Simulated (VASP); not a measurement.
Here is a VASP 6.6.1 calculation.

INCAR

```
PREC = Accurate
ENCUT = 400
EDIFF = 1E-6
ISMEAR = 0
SIGMA = 0.02
LREAL = F
LASPH = T
NELM = 120
ALGO = Normal
ISIF = 2
LWAVE = F
LCHARG = T
LDIPOL = T
IDIPOL = 3
DIPOL = 0.5 0.5 0.500
GGA = PE
LELF = T
LVHAR = T
LVACPOTAV = T
NBANDS = 16
GGA_COMPAT = F
NELMDL = -8
```

File KPOINTS:

```
Automatic mesh
0
Gamma
  9 9 1
```

Contents of POSCAR:

```
GaAs
1.0
    4.2480000000      0.0000000000      0.0000000000
   -2.1240000000      3.6788759153      0.0000000000
    0.0000000000      0.0000000000     28.0000000000
Ga As
1 1
Direct
    0.3333333333      0.6666666667      0.5101964286
    0.6666666667      0.3333333333      0.4898035714
```

Potentials or basis: VASP PAW PBE potentials, release 64 (Ga_d, As).

Run with:

```console
$ cat potpaw_PBE.64/Ga_d/POTCAR potpaw_PBE.64/As/POTCAR > POTCAR
$ mpirun -np 1 vasp_std > vasp.out
```

Estimate the band gap on the k mesh.

0.27 eV, indirect (least direct gap 0.62 eV).

Predict the largest force.

0.136 eV/Å.

Forces on the atoms (eV/Å):
```
Ga   0.000  0.000 -0.136
As   0.000  0.000  0.136
```

The PBE single point behind this (2 atoms in its input) needed 5.2 min of wall time on one MPI rank of Intel Xeon 8259CL. The host was shared with other jobs.
